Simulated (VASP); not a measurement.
A run of VASP 6.6.1:

INCAR

```
  AGGAC = 0.0
  ALDAC = 0.0
  ALGO = Normal
  EDIFF = 1E-7
  ENCUT = 520
  GGA = PE
  ISIF = 2
  ISMEAR = -1
  LASPH = T
  LCHARG = F
  LREAL = F
  LWAVE = F
  NBANDS = 15
  NELM = 60
  PREC = Accurate
  SIGMA = 0.025
```

KPOINTS

```
k-points
0
Gamma
  7 7 7
```

File POSCAR:

```
SrO
1.0
    0.0000000000      2.5663000000      2.5663000000
    2.5663000000      0.0000000000      2.5663000000
    2.5663000000      2.5663000000      0.0000000000
Sr O
1 1
Direct
    0.5014436817      0.4995413504      0.4943476234
    0.0014893183     -0.0004053504     -0.0056846234
```

Potentials or basis: VASP PAW PBE potentials, release 64 (Sr_sv, O).

The run is started by

```bash
$ cat potpaw_PBE.64/Sr_sv/POTCAR potpaw_PBE.64/O/POTCAR > POTCAR
$ mpirun -np 1 vasp_std > vasp.out
```

Hardware: 1 thread of Intel(R) Xeon(R) 6975P-C (Granite Rapids) (shared host).

Task: Estimate the wall time of this run.

Result: It took 22 s on 1 thread of Intel(R) Xeon(R) 6975P-C (Granite Rapids), on a shared host, peak memory 0.19 GiB. Counts: scf iterations 14, k points 100.
